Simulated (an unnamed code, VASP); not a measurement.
# One calculation of SnSe2, two programs

```
Sn Se
1.0
     3.67798    0.00000    0.00000
    -1.83899    3.25023    0.00000
     0.00000    0.00000   32.00000
Sn Se
1 2
Direct
  0.00113 0.00226 0.50000
  0.33277 0.66553 0.55404
  0.33277 0.66553 0.44596
```

Change from the starting cell: strain along x -0.020, atoms relaxed.

Alike in both runs: functional PBE; dispersion D3(BJ); k mesh 12 × 12 × 1; occupations gaussian, width 0.1 eV; no spin polarisation.

The unnamed code relaxed the structure, and its values are those at the end. VASP's run is a single point on that final structure, the one shown.

|  | VASP | unnamed code |
| --- | --- | --- |
| version | VASP 6.6.1 | unnamed code |
| potentials or method | VASP PAW PBE potentials, release 64 (Sn_d, Se), cutoff 400 eV | scalar-relativistic, plane waves, PAW |
| valence electrons in the cell | 26 | 46 |

```tsv
	VASP	unnamed code	unnamed code less VASP
gap on the k mesh at the Fermi level (eV)	none	none	-
rms of the force components (eV/Å)	0.008	0.002	-0.0064
```

A gap of «none» marks a metal or a gap that the smearing closes. VASP's potentials hold 26 valence electrons a cell and the unnamed code's 46, so a difference there can come from the potentials and not from the codes. The unnamed code's warnings: stress scf threshold loose.

How long it took:

|  | unnamed code | VASP |
| --- | --- | --- |
| wall time | 183 s | not given |
| run on | 1 thread | 1 core |
| processor | AMD EPYC 7R13 (Zen 3) | AMD EPYC 9R45 (Zen 5) |
| launch command | `dft run input.yaml --threads 1 --pin off --max-ram 2560MiB --backend cpu --events-out ev --progress --plain --runs-dir out` | `mpirun -np 1 vasp_std > vasp.out` |

Each time is that of a single run on a shared host, so it is rough. The unnamed code's time covers its whole relaxation, of 4 steps. The unnamed code was a development build.
